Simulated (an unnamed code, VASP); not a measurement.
# NbCd3 in VASP and in the unnamed code

INCAR

```
SYSTEM = NbCd3
PREC = Accurate
ENCUT = 520
EDIFF = 1E-6
ISMEAR = -1
SIGMA = 0.08
LREAL = .FALSE.
LASPH = .TRUE.
NELM = 80
ALGO = Normal
ISIF = 2
LWAVE = .FALSE.
LCHARG = .TRUE.
GGA = CA
LELF = .TRUE.
LVHAR = .TRUE.
NBANDS = 32
```

KPOINTS

```
regular mesh
0
G
  9 9 9
  0 0 0
```

Contents of POSCAR:

```
NbCd3
1.0
    4.2429147208      0.0000000000      0.0000000000
    0.0000000000      4.2429147208      0.0000000000
    0.0000000000      0.0000000000      4.2429147208
Nb Cd
1 3
Direct
    0.0000000000      0.0000000000      0.0000000000
    0.0000000000      0.5000000000      0.5000000000
    0.5000000000      0.0000000000      0.5000000000
    0.5000000000      0.5000000000      0.0000000000
```

Input for the unnamed code:

```yaml
crystal:
  lattice:
    - [4.2429147208, 0.0, 0.0]
    - [0.0, 4.2429147208, 0.0]
    - [0.0, 0.0, 4.2429147208]
  atoms:
    - { symbol: Nb, position: [0.0, 0.0, 0.0] }
    - { symbol: Cd, position: [0.0, 0.5, 0.5] }
    - { symbol: Cd, position: [0.5, 0.0, 0.5] }
    - { symbol: Cd, position: [0.5, 0.5, 0.0] }
kpoints:
  mp_grid: { grid: [9, 9, 9] }
  band_path:
    path:
      - [0.0, 0.0, 0.0]
      - [0.0, 0.5, 0.0]
      - [0.5, 0.5, 0.0]
      - [0.0, 0.0, 0.0]
      - [0.5, 0.5, 0.5]
      - [0.0, 0.5, 0.0]
      - [0.5, 0.5, 0.5]
      - [0.5, 0.5, 0.0]
    npoints: 5
scf:
  occupations: { method: fermi_dirac, width: 0.08 }
hamiltonian:
  xc: lda
  pseudopotentials: { kind: all_electron, lapw: { basis_error: 0.0005 } }
output:
  forces: true
  stress: true
  eigenvalues: true
```

Change from the starting cell: volume scaled by 1.02.

Alike in both runs: task single point; functional LDA; k mesh 9 × 9 × 9; occupations fermi-dirac, width 0.08 eV; no spin polarisation.

|  | VASP | unnamed code |
| --- | --- | --- |
| version | VASP 6.6.1 | unnamed code |
| potentials or method | VASP PAW LDA potentials, release 64 (Nb_sv, Cd), cutoff 520 eV | all-electron LAPW, scalar-relativistic |

The unnamed code gave:

* pressure (GPa): -4.6

Task: Which values does VASP return?

Result: Pressure (GPa): -3.9.

LDA's correlation is that of Perdew and Zunger in VASP and of Perdew and Wang (1992) in the unnamed code. The unnamed code ran all-electron here, and VASP with PAW potentials.

Run times:

- unnamed code: 77 s of wall time on 1 thread of an Arm Neoverse V1, started by `dft run input.yaml --threads 1 --pin off --max-ram 4096MiB --backend cpu --events-out ev --progress --plain --runs-dir out`.

Each time is that of a single run on a shared host, so it is rough. A run may also have computed things that aren't shown. The unnamed code was a development build.
